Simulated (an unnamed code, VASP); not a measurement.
**Two plane-wave programs on CO**

The input INCAR:

```
PREC = Accurate
ENCUT = 600
EDIFF = 1E-7
ISMEAR = 0
SIGMA = 0.1
LREAL = F
LASPH = T
NELM = 120
ALGO = Normal
ISIF = 3
LWAVE = F
LCHARG = F
GGA = PE
IBRION = 2
NSW = 90
EDIFFG = -0.04
GGA_COMPAT = F
NELMIN = 4
```

The input KPOINTS:

```
regular mesh
0
Gamma
  4 4 4
```

File POSCAR:

```
CO
1.0
    5.6300000000      0.0000000000      0.0000000000
    0.0000000000      5.6300000000      0.0000000000
    0.0000000000      0.0000000000      5.6300000000
C O
4 4
Direct
    0.9580000000      0.9580000000      0.9580000000
    0.5420000000      0.0420000000      0.4580000000
    0.4580000000      0.5420000000      0.0420000000
    0.0420000000      0.4580000000      0.5420000000
    0.0670000000      0.0670000000      0.0670000000
    0.4330000000      0.9330000000      0.5670000000
    0.5670000000      0.4330000000      0.9330000000
    0.9330000000      0.5670000000      0.4330000000
```

Input for the unnamed code:

```yaml
crystal:
  lattice:
    - [5.63, 0.0, 0.0]
    - [0.0, 5.63, 0.0]
    - [0.0, 0.0, 5.63]
  atoms:
    - { symbol: C, position: [0.958, 0.958, 0.958] }
    - { symbol: C, position: [0.542, 0.042, 0.458] }
    - { symbol: C, position: [0.458, 0.542, 0.042] }
    - { symbol: C, position: [0.042, 0.458, 0.542] }
    - { symbol: O, position: [0.067, 0.067, 0.067] }
    - { symbol: O, position: [0.433, 0.933, 0.567] }
    - { symbol: O, position: [0.567, 0.433, 0.933] }
    - { symbol: O, position: [0.933, 0.567, 0.433] }
basis:
  ecutwfc: 420
kpoints:
  mp_grid: { grid: [4, 4, 4] }
hamiltonian:
  xc: pbe
scf:
  occupations: { method: gaussian, width: 0.1 }
  lower_state_search: "off"
output:
  forces: true
  stress: true
  eigenvalues: true
relax:
  adjacent_minimum: "off"
  f_tol: 0.04
  max_steps: 70
  cell: { stress_tol: 0.4 }
```

Alike in both runs: task relaxation of cell and atoms; functional PBE; k mesh 4 × 4 × 4; occupations gaussian, width 0.1 eV; no spin polarisation.

|  | VASP | unnamed code |
| --- | --- | --- |
| version | VASP 6.6.1 | unnamed code |
| potentials or method | VASP PAW PBE potentials, release 64 (C, O) | scalar-relativistic, plane waves, PAW |
| plane-wave cutoff (eV) | 600 | 420 |
| valence electrons in the cell | 40 | 40 |

```tsv
	VASP	unnamed code	unnamed code less VASP
gap on the k mesh at the Fermi level, each at its own relaxed structure (eV)	6.18	6.11	-0.069
relaxed volume (Å³/atom)	26.79	23.93	-2.854
relaxed length of the cell vector where the two differ most in proportion (Å)	5.984	5.764	-0.2205
```

One of these differences is far larger than is usual between the two programs; its cause wasn't traced.

Noted on VASP's run: the standard files for N, O and F lose accuracy on very short bonds; the volume moved by over 15 %.

Cost of the runs:

- unnamed code: 30 s of wall time on 1 thread of an Arm Neoverse V1, started by `dft run input.yaml --threads 1 --pin off --max-ram 2560MiB --backend cpu --events-out ev --progress --plain --runs-dir out`.

Each time is that of a single run on a shared host, so it is rough. The unnamed code's time covers its whole relaxation, of 5 steps. The unnamed code was a development build. These times show the scale of the cost.
